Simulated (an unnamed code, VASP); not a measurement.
**Two plane-wave programs on GeRh**

File INCAR:

```
PREC = Accurate ; ENCUT = 600
EDIFF = 1E-6 ; ISMEAR = 0
SIGMA = 0.1 ; LREAL = F
LASPH = T ; NELM = 100
ALGO = Normal ; ISIF = 3
LWAVE = F ; LCHARG = F
GGA = PE ; IBRION = 2
NSW = 100 ; EDIFFG = -0.01
```

The input KPOINTS:

```
regular mesh
0
Gamma
  18 18 18
```

The input POSCAR:

```
GeRh
1.0
    0.0000000000      2.5305084765      2.5305084765
    2.5305084765      0.0000000000      2.5305084765
    2.5305084765      2.5305084765      0.0000000000
Ge Rh
1 1
Direct
    0.0000000000      0.0000000000      0.0000000000
    0.5000000000      0.5000000000      0.5000000000
```

Input for the unnamed code:

```yaml
crystal:
  lattice:
    - [0.0, 2.5305084765, 2.5305084765]
    - [2.5305084765, 0.0, 2.5305084765]
    - [2.5305084765, 2.5305084765, 0.0]
  atoms:
    - { symbol: Ge, position: [0.0, 0.0, 0.0] }
    - { symbol: Rh, position: [0.5, 0.5, 0.5] }
basis:
  ecutwfc: 420
kpoints:
  mp_grid: { grid: [18, 18, 18] }
hamiltonian:
  xc: pbe
scf:
  occupations: { method: gaussian, width: 0.1 }
output:
  forces: true
  stress: true
  eigenvalues: true
  write_density: true
  write_potential: true
  elf: true
  volumetric_format: npy
relax:
  adjacent_minimum: "off"
  f_tol: 0.01
  max_steps: 80
  cell: { stress_tol: 0.05 }
```

Alike in both runs: task relaxation of cell and atoms; functional PBE; k mesh 18 × 18 × 18; occupations gaussian, width 0.1 eV; no spin polarisation.

```csv
,VASP,unnamed code
version,VASP 6.6.1,unnamed code
potentials or method,"VASP PAW PBE potentials, release 64 (Ge_d, Rh_pv)","scalar-relativistic, plane waves, PAW"
plane-wave cutoff (eV),600,420
valence electrons in the cell,29,31
```

```csv
,VASP,unnamed code,unnamed code less VASP
"gap on the k mesh at the Fermi level, each at its own relaxed structure (eV)",none,none,-
relaxed volume (Å³/atom),16.24,16.21,-0.028
relaxed length of the cell vector where the two differ most in proportion (Å),3.581,3.579,-0.0020
```

A gap of «none» marks a metal or a gap that the smearing closes. VASP's potentials hold 29 valence electrons a cell and the unnamed code's 31, so a difference there can come from the potentials and not from the codes.

Time and hardware:

- unnamed code: 21 s of wall time on 1 thread of an Arm Neoverse V1, started by `dft run input.yaml --threads 1 --pin off --max-ram 2048MiB --backend cpu --events-out ev --progress --plain --runs-dir out`.

Each run was timed once on a shared host, so it is rough. The unnamed code's time covers its whole relaxation, of 3 steps. The unnamed code was a development build. These times show the scale of the cost.
